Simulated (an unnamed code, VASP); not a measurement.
One calculation of MoS2, two programs

The input INCAR:

```
SYSTEM = MoS2
  ALGO = Normal
  EDIFF = 1E-6
  ENCUT = 520
  GGA = PE
  ISIF = 2
  ISMEAR = 1
  LASPH = .True.
  LCHARG = .False.
  LREAL = .False.
  LWAVE = .False.
  NBANDS = 20
  NELM = 60
  PREC = Accurate
  SIGMA = 0.1
```

File KPOINTS:

```
k-points
0
Gamma
  11 11 11
  0 0 0
```

The input POSCAR:

```
MoS2
1.0
    1.5366903454      0.8872081709      5.9814212812
   -1.5366903454      0.8872081709      5.9814212812
    0.0000000000     -1.7744173145      5.9814212812
Mo S
1 2
Direct
    0.0000000000      0.0000000000      0.0000000000
    0.2500000000      0.2500000000      0.2500000000
    0.4170000000      0.4170000000      0.4170000000
```

Input for the unnamed code:

```yaml
crystal:
  lattice:
    - [1.5366903454257925, 0.8872081709315813, 5.981421281245964]
    - [-1.5366903454257925, 0.8872081709315813, 5.981421281245964]
    - [0.0, -1.7744173144519888, 5.981421281245964]
  atoms:
    - { symbol: Mo, position: [0.0, 0.0, 0.0] }
    - { symbol: S, position: [0.25, 0.25, 0.25] }
    - { symbol: S, position: [0.417, 0.417, 0.417] }
basis:
  ecutwfc: 500.0
kpoints:
  mp_grid:
    grid: [11, 11, 11]
hamiltonian:
  xc: pbe
scf:
  occupations:
    method: cold
    width: 0.1
output:
  stress: true
```

Alike in both runs: task single point; functional PBE; k mesh 11 × 11 × 11; no spin polarisation.

|  | VASP | unnamed code |
| --- | --- | --- |
| version | VASP 6.6.1 | unnamed code |
| potentials or method | VASP PAW PBE potentials, release 64 (Mo_sv, S), cutoff 520 eV | plane waves, PAW |
| occupations | methfessel-paxton of order 1, width 0.1 eV | cold, width 0.1 eV |
| valence electrons in the cell | 26 | 26 |

|  | VASP | unnamed code | unnamed code less VASP |
| --- | --- | --- | --- |
| pressure (GPa) | 21.5 | 21.7 | +0.22 |
| traceless stress, the component that is largest in VASP (GPa) | 2.66 | 2.72 | +0.064 |
